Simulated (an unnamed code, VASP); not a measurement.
**MnO2 in VASP and in the unnamed code**

Contents of INCAR:

```
SYSTEM = MnO2
PREC = Accurate
ENCUT = 520
EDIFF = 1E-6
ISMEAR = -1
SIGMA = 0.1
LREAL = .FALSE.
LASPH = .TRUE.
NELM = 150
ALGO = Normal
ISIF = 2
LWAVE = .FALSE.
LCHARG = .FALSE.
ISPIN = 2
MAGMOM = 4 0 0
LORBIT = 11
LMAXMIX = 4
LDAU = .TRUE.
LDAUTYPE = 1
LDAUL = 2 -1
LDAUU = 6.9 0
LDAUJ = 0.9 0
LDAUPRINT = 1
GGA = PS
NBANDS = 24
```

Contents of KPOINTS:

```
regular mesh
0
G
  12 12 12
  0 0 0
```

Contents of POSCAR:

```
MnO2
1.0
    1.3917921857      0.8035512698      4.4663430519
   -1.3917921857      0.8035512698      4.4663430519
    0.0000000000     -1.6071025396      4.4663430519
Mn O
1 2
Direct
    0.0000000000      0.0000000000      0.0000000000
    0.2643640000      0.2643640000      0.2643640000
    0.7356360000      0.7356360000      0.7356360000
```

Input for the unnamed code:

```yaml
crystal:
  lattice:
    - [1.3917921857048872, 0.8035512698135514, 4.466343051943263]
    - [-1.3917921857048872, 0.8035512698135514, 4.466343051943263]
    - [0.0, -1.6071025396271028, 4.466343051943263]
  atoms:
    - { symbol: Mn, position: [0.0, 0.0, 0.0], spin: 4.0 }
    - { symbol: O, position: [0.264364, 0.264364, 0.264364] }
    - { symbol: O, position: [0.735636, 0.735636, 0.735636] }
basis:
  ecutwfc: 510.0
kpoints:
  mp_grid:
    grid: [12, 12, 12]
hamiltonian:
  xc: pbesol
  hubbard:
    - { species: Mn, l: d, u: 6.9, j: 0.9 }
magnetization:
  spin_polarized: true
scf:
  convergence:
    dr2_threshold: 1.0e-09
  occupations:
    method: fermi_dirac
output:
  stress: true
```

Alike in both runs: task single point; functional PBEsol; k mesh 12 × 12 × 12; collinear spin; Hubbard terms Mn d U = 6.9 eV, J = 0.9 eV.

```csv
,VASP,unnamed code
version,VASP 6.6.1,unnamed code
potentials or method,"VASP PAW PBE potentials, release 64 (Mn_pv, O), cutoff 520 eV","plane waves, PAW"
occupations,"fermi-dirac, width 0.1 eV",fermi-dirac
valence electrons in the cell,25,27
```

VASP gave:

```
pressure (GPa)                                                : 24.1
traceless stress, the component that is largest in VASP (GPa) : -7.68
net moment per atom (μB)                                      : 1.00
size of the moment on the site where the two differ most (μB) : 3.05
```

Q: Which values does the unnamed code return?

A: Pressure (GPa): 23.9; traceless stress, the component that is largest in VASP (GPa): -8.30; net moment per atom (μB): 1.00; size of the moment on the site where the two differ most (μB): 2.63.

VASP's potentials were made for PBE, not for PBEsol. Site moments also hang on the region over which each program counts them. The programs project onto different local orbitals, so the same U acts differently, and such runs can settle in different states. VASP's potentials hold 25 valence electrons a cell and the unnamed code's 27, so a difference there can come from the potentials and not from the codes. The unnamed code's warnings: stress scf threshold loose.
